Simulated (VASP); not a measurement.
# Te2Mo in VASP: a series of runs

Runs on Te2Mo. Level: r2SCAN. Tasks: single point.

All numbers are computed with VASP 6.6.1; they aren't measurements. Logs are shortened: lines on timing, memory, paths and dates and some standing lists are left out, and cuts for length are marked.

### 1 The cell of the first run

The cell holds a slab with vacuum, 6 atoms: a = 6.362 Å, b = 3.480 Å, c = 36.176 Å, α = 90.00°, β = 90.14°, γ = 90.00°.

### 2 Single point, r2SCAN

The input, POSCAR:

```
Te2Mo
1.0
    6.3616090156      0.0000000000      0.0000000000
    0.0000000000      3.4804030600      0.0000000000
   -0.0857412231      0.0000000000     36.1758904685
Te Mo
4 2
Direct
    0.0791521300      0.7500000000      0.4434726800
    0.9208478700      0.2500000000      0.5565273200
    0.5707489000      0.2500000000      0.4592964200
    0.4292511000      0.7500000000      0.5407035800
    0.8186524400      0.7500000000      0.5025346300
    0.1813475600      0.2500000000      0.4974653700
```

The input, INCAR.step1:

```
PREC = Accurate
ENCUT = 520
ISMEAR = 0
SIGMA = 0.05
LREAL = F
LASPH = T
NELM = 100
NBANDS = 35
GGA = PE
ALGO = Normal
EDIFF = 1E-4
LWAVE = T
LCHARG = F
```

The input, INCAR.step2:

```
PREC = Accurate
ENCUT = 520
EDIFF = 1E-6
ISMEAR = 0
SIGMA = 0.05
LREAL = F
LASPH = T
NELM = 100
ALGO = Normal
ISIF = 2
LWAVE = F
LCHARG = F
METAGGA = R2SCAN
LMIXTAU = T
NBANDS = 35
ISTART = 1
```

The input, KPOINTS:

```
Automatic mesh
0
Gamma
  6 10 1
```

Potentials or basis: VASP PAW PBE potentials, release 64 (Te, Mo_sv).

Launch:

```console
> cat potpaw_PBE.64/Te/POTCAR potpaw_PBE.64/Mo_sv/POTCAR > POTCAR
> cp INCAR.step1 INCAR
> mpirun -np 1 vasp_std > vasp.out
> cp INCAR.step2 INCAR
> mpirun -np 1 vasp_std > vasp.out
```

OUTCAR:

```text
PREC = Accurate
   ENCUT = 520
   EDIFF = 1E-6
   ISMEAR = 0
   LREAL = F
   LASPH = T
   NELM = 100
   ISIF = 2
   METAGGA = R2SCAN
   ISTART = 1

 ion  position               nearest neighbor table
   1  0.079  0.750  0.443-   6 2.69   6 2.69   5 2.71   3 3.62   3 3.62
   2  0.921  0.250  0.557-   5 2.69   5 2.69   6 2.71   4 3.62   4 3.62
   3  0.571  0.250  0.459-   5 2.82   5 2.82   6 2.84   4 3.54   4 3.54   1 3.62   1 3.62
   4  0.429  0.750  0.541-   6 2.82   6 2.82   5 2.84   3 3.54   3 3.54   2 3.62   2 3.62
   5  0.819  0.750  0.503-   2 2.69   2 2.69   1 2.71   3 2.82   3 2.82   4 2.84   6 2.90   6 2.90

   6  0.181  0.250  0.497-   1 2.69   1 2.69   2 2.71   4 2.82   4 2.82   3 2.84   5 2.90   5 2.90

  LATTYP: Found a simple monoclinic cell.
 ALAT       =     6.3616090156
 B/A-ratio  =     0.5470947761
 C/A-ratio  =     5.6866104138
 COS(beta)  =    -0.0023701139

  Lattice vectors:

 A1 = (   6.3616090156,   0.0000000000,   0.0000000000)
 A2 = (   0.0000000000,   3.4804030600,   0.0000000000)
 A3 = (  -0.0857412231,   0.0000000000,  36.1758904685)

Analysis of symmetry for initial positions (statically):
=====================================================================
 Subroutine PRICEL returns:
 Original cell was already a primitive cell.

 Routine SETGRP: Setting up the symmetry group for a
 simple monoclinic supercell.

 Subroutine GETGRP returns: Found  4 space group operations
 (whereof  2 operations were pure point group operations)
 out of a pool of  4 trial point group operations.

The static configuration has the point symmetry S_2 .
 The point group associated with its full space group is C_2h.

Analysis of symmetry for dynamics (positions and initial velocities):
=====================================================================
 Subroutine PRICEL returns:
 Original cell was already a primitive cell.

 Routine SETGRP: Setting up the symmetry group for a
 simple monoclinic supercell.

 Subroutine GETGRP returns: Found  4 space group operations
 (whereof  2 operations were pure point group operations)
 out of a pool of  4 trial point group operations.

The dynamic configuration has the point symmetry S_2 .
 The point group associated with its full space group is C_2h.

 Subroutine INISYM returns: Found  4 space group operations
 (whereof  2 operations are pure point group operations),
 and found     1 'primitive' translations

----------------------------------------------------------------------------------------

                                     Primitive cell

  volume of cell :     800.9691

  direct lattice vectors                    reciprocal lattice vectors
     6.361609016  0.000000000  0.000000000     0.157192936  0.000000000  0.000372566
     0.000000000  3.480403060  0.000000000     0.000000000  0.287323044  0.000000000
    -0.085741223  0.000000000 36.175890469     0.000000000  0.000000000  0.027642720

  length of vectors
     6.361609016  3.480403060 36.175992077     0.157193378  0.287323044  0.027642720

  position of ions in fractional coordinates (direct lattice)
     0.079152130  0.750000000  0.443472680
     0.920847870  0.250000000  0.556527320
     0.570748900  0.250000000  0.459296420
     0.429251100  0.750000000  0.540703580
     0.818652440  0.750000000  0.502534630
     0.181347560  0.250000000  0.497465370

  ion indices of the primitive-cell ions
   primitive index   ion index
                 1           1
                 2           2
                 3           3
                 4           4
                 5           5
                 6           6

----------------------------------------------------------------------------------------

 KPOINTS: Automatic mesh

Automatic generation of k-mesh.
 Grid dimensions read from file:
 generate k-points for:    6   10    1

 Generating k-lattice:

  Cartesian coordinates                     Fractional coordinates (reciprocal lattice)
     0.026198823  0.000000000  0.000062094     0.166666667  0.000000000 -0.000000000
     0.000000000  0.028732304  0.000000000     0.000000000  0.100000000  0.000000000
     0.000000000  0.000000000  0.027642720     0.000000000  0.000000000  1.000000000

  Length of vectors
     0.026198896  0.028732304  0.027642720

  Shift w.r.t. Gamma in fractional coordinates (k-lattice)
     0.000000000  0.000000000  0.000000000

 Subroutine IBZKPT returns following result:
 ===========================================

 Found     24 irreducible k-points:

 Following reciprocal coordinates:
            Coordinates               Weight
  0.000000  0.000000  0.000000      1.000000
  0.166667  0.000000  0.000000      2.000000
  0.333333  0.000000  0.000000      2.000000
  0.500000  0.000000  0.000000      1.000000
  0.000000  0.100000  0.000000      2.000000
  0.166667  0.100000  0.000000      4.000000
[... 16 lines left out ...]
  0.333333  0.500000  0.000000      2.000000
  0.500000  0.500000  0.000000      1.000000
   k-points           NKPTS =     24   k-points in BZ     NKDIM =     24   number of bands    NBANDS=     35
   number of dos      NEDOS =    301   number of ions     NIONS =      6
   total plane-waves  NPLWV = 362880
   dimension x,y,z NGX =    48 NGY =   28 NGZ =  270
   dimension x,y,z NGXF=    96 NGYF=   56 NGZF=  540
   ions per type =               4   2
   NGX,Y,Z   is equivalent  to a cutoff of  12.54, 13.37, 12.41 a.u.
   NGXF,Y,Z  is equivalent  to a cutoff of  25.09, 26.75, 24.82 a.u.
 SYSTEM =  unknown system
   PREC   = accura    normal or accurate (medium, high low for compatibility)
   ISTART =      1    job   : 0-new  1-cont  2-samecut
   ICHARG =      0    charge: 1-file 2-atom 10-const
   ISPIN  =      1    spin polarized calculation?
   LNONCOLLINEAR =      F non collinear calculations
   LSORBIT =      F    spin-orbit coupling
   LASPH  =      T    aspherical Exc in radial PAW
   ENCUT  =  520.0 eV  38.22 Ry    6.18 a.u.  11.83  6.47 67.26*2*pi/ulx,y,z
   NELM   =    100;   NELMIN=  2; NELMDL=  0     # of ELM steps
   EDIFF  = 0.1E-05   stopping-criterion for ELM
   LREAL  =      F    real-space projection
   EDIFFG = 0.1E-04   stopping-criterion for IOM
   NSW    =      0    number of steps for IOM
   IBRION =     -1    ionic relax: 0-MD 1-quasi-New 2-CG
   NFREE  =      0    steps in history (QN), initial steepest desc. (CG)
   ISIF   =      2    stress and relaxation
   ISYM   =      2    0-nonsym 1-usesym 2-fastsym
   POTIM  = 0.5000    time-step for ionic-motion
   TEBEG  =    0.0;   TEEND  =   0.0 temperature during run
   PSTRESS=    0.0 pullay stress
   NELECT =      52.0000    total number of electrons
   NUPDOWN=      -1.0000    fix difference up-down
   EMIN   =  10.00;   EMAX   =-10.00  energy-range for DOS
   EFERMI =   0.00;   METHOD = LEGACY
   ISMEAR =     0;   SIGMA  =   0.05  broadening in eV -4-tet -1-fermi 0-gaus
   EFERMI_NEDOS =   21; number of points for ismear=-14 and -15
   IALGO  =     38    algorithm
   IMIX   =      4    mixing-type and parameters
     AMIX     =   0.40;   BMIX     =  1.00
     AMIX_MAG =   1.60;   BMIX_MAG =  1.00
  volume/ion in A,a.u.               =     133.49       900.87
  Fermi-wavevector in a.u.,A,eV,Ry     =   0.657967  1.243377  5.890240  0.432920
  Thomas-Fermi vector in A             =   1.729641
   LORBIT       =      0    0 simple, 1 ext, 2 COOP (PROOUT), +10 PAW based schemes
   METAGGA = R2SCAN    functional components
   LHFCALC =     F    Hartree Fock is set to
   AEXX    =    0.0000 exact exchange contribution
   IVDW    =     0    specifies the selected vdW correction
   LEPSILON=     F    determine dielectric tensor
   LRPA    =     F    only Hartree local field effects (RPA)
 non-spin polarized calculation
 Gauss-broadening in eV      SIGMA  =   0.05
  energy-cutoff  :      520.00
  volume of cell :      800.97
 maximum number of plane-waves:     21707
 NGX is ok and might be reduce to    48

 number of electron      51.9999996 magnetization

 Free energy of the ion-electron system (eV)
  ---------------------------------------------------
  ext. energy  EPLUGINS =         0.00000000
  ---------------------------------------------------
  free energy    TOTEN  =      -155.47785543 eV

  energy without entropy =     -155.47543319  energy(sigma->0) =     -155.47664431

 E-fermi :  -2.2828     XC(G=0):  -2.3174

 val. band max:       -2.3130618117   @ k =   0.0000   0.1000   0.0000
 cond. band min:      -2.2718619933   @ k =   0.0000   0.2000   0.0000
 fundamental gap:      0.0411998184
 Fermi energy:        -2.2828053542

 k-point     1 :       0.0000    0.0000    0.0000
  band No.  band energies     occupation
      1     -65.3315      2.00000
      2     -65.2669      2.00000
      3     -38.8701      2.00000
      4     -38.7992      2.00000
      5     -38.7484      2.00000
      6     -38.6216      2.00000
[... 27 lines left out ...]
     34       1.2244      0.00000
     35       2.1211      0.00000

 k-point     2 :       0.1667    0.0000    0.0000
  band No.  band energies     occupation
      1     -65.3315      2.00000
      2     -65.2670      2.00000
      3     -38.8681      2.00000
      4     -38.7990      2.00000
      5     -38.7484      2.00000
      6     -38.6218      2.00000
[... 27 lines left out ...]
     34       1.3378      0.00000
     35       2.2125      0.00000

 k-point     3 :       0.3333    0.0000    0.0000
  band No.  band energies     occupation
      1     -65.3313      2.00000
      2     -65.2671      2.00000
      3     -38.8639      2.00000
      4     -38.7986      2.00000
      5     -38.7486      2.00000
      6     -38.6223      2.00000
[... 27 lines left out ...]
     34       1.4547      0.00000
     35       2.4578      0.00000

 k-point     4 :       0.5000    0.0000    0.0000
  band No.  band energies     occupation
      1     -65.3312      2.00000
      2     -65.2672      2.00000
      3     -38.8618      2.00000
      4     -38.7984      2.00000
      5     -38.7488      2.00000
      6     -38.6225      2.00000
[... 27 lines left out ...]
     34       1.4978      0.00000
     35       2.6783      0.00000

 k-point     5 :       0.0000    0.1000    0.0000
  band No.  band energies     occupation
      1     -65.3293      2.00000
      2     -65.2679      2.00000
      3     -38.8704      2.00000
      4     -38.8136      2.00000
      5     -38.7434      2.00000
      6     -38.6363      2.00000
[... 638 lines left out ...]
 k-point    22 :       0.1667    0.5000    0.0000
  band No.  band energies     occupation
      1     -65.2929      2.00000
      2     -65.2929      2.00000
      3     -38.9188      2.00000
      4     -38.9188      2.00000
      5     -38.6942      2.00000
      6     -38.6942      2.00000
[... 27 lines left out ...]
     34       1.4374      0.00000
     35       3.2650      0.00000

 k-point    23 :       0.3333    0.5000    0.0000
  band No.  band energies     occupation
      1     -65.2929      2.00000
      2     -65.2929      2.00000
      3     -38.9206      2.00000
      4     -38.9206      2.00000
      5     -38.6937      2.00000
      6     -38.6937      2.00000
[... 27 lines left out ...]
     34       1.3149      0.00000
     35       2.9035      0.00000

 k-point    24 :       0.5000    0.5000    0.0000
  band No.  band energies     occupation
      1     -65.2929      2.00000
      2     -65.2929      2.00000
      3     -38.9215      2.00000
      4     -38.9215      2.00000
      5     -38.6935      2.00000
      6     -38.6935      2.00000
[... 27 lines left out ...]
     34       1.2740      0.00000
     35       2.6024      0.00000

------------------------ aborting loop because EDIFF is reached ----------------------------------------

  FORCE on cell =-STRESS in cart. coord.  units (eV):
  Direction    XX          YY          ZZ          XY          YZ          ZX
  --------------------------------------------------------------------------------------
  -------------------------------------------------------------------------------------
  Total       -0.1747856      0.1411829      0.2172647      0.0000000      0.0000000      0.0463176
  in kB       -0.3496234      0.2824080      0.4345942      0.0000000      0.0000000      0.0926490
  external PRESSURE =       0.1224596 kB  Pullay stress =       0.0000000 kB

 VOLUME and BASIS-vectors are now :
 -----------------------------------------------------------------------------
  energy-cutoff  :      520.00
  volume of cell :      800.97
      direct lattice vectors                 reciprocal lattice vectors
     6.361609016  0.000000000  0.000000000     0.157192936  0.000000000  0.000372566
     0.000000000  3.480403060  0.000000000     0.000000000  0.287323044  0.000000000
    -0.085741223  0.000000000 36.175890469     0.000000000  0.000000000  0.027642720

 POSITION                                       TOTAL-FORCE (eV/Angst)
 -----------------------------------------------------------------------------------
      0.46551      2.61030     16.04302         0.004330      0.000000     -0.032279
      5.81036      0.87010     20.13287        -0.004330      0.000000      0.032279
      3.59150      0.87010     16.61546        -0.018338      0.000000     -0.031464
      2.68437      2.61030     19.56043         0.018338     -0.000000      0.031464
      5.16486      2.61030     18.17964         0.055766      0.000000      0.066644
      1.11101      0.87010     17.99625        -0.055766      0.000000     -0.066644
 -----------------------------------------------------------------------------------
    total drift:                                0.000000     -0.000000     -0.000000

  FREE ENERGIE OF THE ION-ELECTRON SYSTEM (eV)
  ---------------------------------------------------
  free  energy   TOTEN  =      -155.4778554272 eV

  energy  without entropy=     -155.4754331941  energy(sigma->0) =     -155.47664431
```

It took 2.1 h on 1 thread of Oxide Virtual Turin-like, shared host; peak memory 1.1 GiB.

What came out:

```yaml
Free_energy: -155.4779 eV
Largest_force: 0.087 eV/Å
Band_gap_on_the_k_mesh: zero (bands 26 and 27 overlap by 0.07 eV)
```

Forces in eV/Å, atoms in the order of the input:
```
Te   0.004  0.000 -0.032
Te  -0.004  0.000  0.032
Te  -0.018  0.000 -0.031
Te   0.018  0.000  0.031
Mo   0.056  0.000  0.067
Mo  -0.056  0.000 -0.067
```

Caveat: there is no dipole correction, which matters where the two faces differ; the PAW data sets were made with another functional, which shifts forces and pressure a little; spin-orbit coupling is left out, which moves the levels of the heavy elements.

### 3 Single point, r2SCAN

POSCAR is that of step 2.

The input, INCAR.step1:

```
SYSTEM = Te2Mo
  PREC = Accurate
  ENCUT = 520
  ISMEAR = -1
  SIGMA = 0.05
  LREAL = .False.
  LASPH = .True.
  NELM = 80
  NBANDS = 35
  GGA = PE
  ALGO = Normal
  EDIFF = 1E-4
  LWAVE = .True.
  LCHARG = .False.
```

The input, INCAR.step2:

```
SYSTEM = Te2Mo
  PREC = Accurate
  ENCUT = 520
  EDIFF = 1E-6
  ISMEAR = -1
  SIGMA = 0.05
  LREAL = .False.
  LASPH = .True.
  NELM = 80
  ALGO = Normal
  ISIF = 2
  LWAVE = .False.
  LCHARG = .False.
  METAGGA = R2SCAN
  LMIXTAU = .True.
  NBANDS = 35
  ISTART = 1
```

The input, KPOINTS:

```
Automatic mesh
0
Gamma
  6 10 1
  0 0 0
```

Potentials or basis: VASP PAW PBE potentials, release 64 (Te, Mo_sv).

Launch:

```console
> cat potpaw_PBE.64/Te/POTCAR potpaw_PBE.64/Mo_sv/POTCAR > POTCAR
> cp INCAR.step1 INCAR
> mpirun -np 1 vasp_std > vasp.out
> cp INCAR.step2 INCAR
> mpirun -np 1 vasp_std > vasp.out
```

Wall time 1.9 h (1 thread of Oxide Virtual Turin-like, shared host); peak memory 1.2 GiB.

Results (log left out):

```yaml
Free_energy: -155.4824 eV
Largest_force: 0.076 eV/Å
Band_gap_on_the_k_mesh: zero (bands 26 and 27 overlap by 0.07 eV)
```

Forces on the atoms (eV/Å):
```
Te   0.005  0.000 -0.032
Te  -0.005  0.000  0.032
Te  -0.018  0.000 -0.033
Te   0.018  0.000  0.033
Mo   0.049  0.000  0.058
Mo  -0.049  0.000 -0.058
```

Levels at points of the mesh, in eV from the Fermi level:
| k point | band 22 | band 23 | band 24 | band 25 | band 26 | band 27 | band 28 | band 29 | band 30 | band 31 |
| --- | --- | --- | --- | --- | --- | --- | --- | --- | --- | --- |
| (0.00, 0.00, 0.00) | -1.42 | -1.06 | -0.72 | -0.39 | 0.08 | 0.69 | 1.01 | 1.76 | 2.28 | 2.29 |
| (0.50, 0.00, 0.00) | -1.39 | -1.36 | -0.91 | -0.90 | -0.80 | 0.16 | 1.05 | 1.54 | 1.95 | 2.88 |
| (0.00, 0.50, 0.00) | -2.76 | -1.77 | -1.77 | -1.55 | -1.55 | 1.28 | 1.28 | 1.56 | 1.56 | 2.11 |
| (0.50, 0.50, 0.00) | -2.45 | -1.90 | -1.90 | -0.98 | -0.98 | 1.21 | 1.21 | 1.96 | 1.96 | 2.45 |

Caveat: there is no dipole correction, which matters where the two faces differ; the PAW data sets were made with another functional, which shifts forces and pressure a little; spin-orbit coupling is left out, which moves the levels of the heavy elements.

The gap in the log of VASP goes by the Fermi energy; the results here count the filled bands.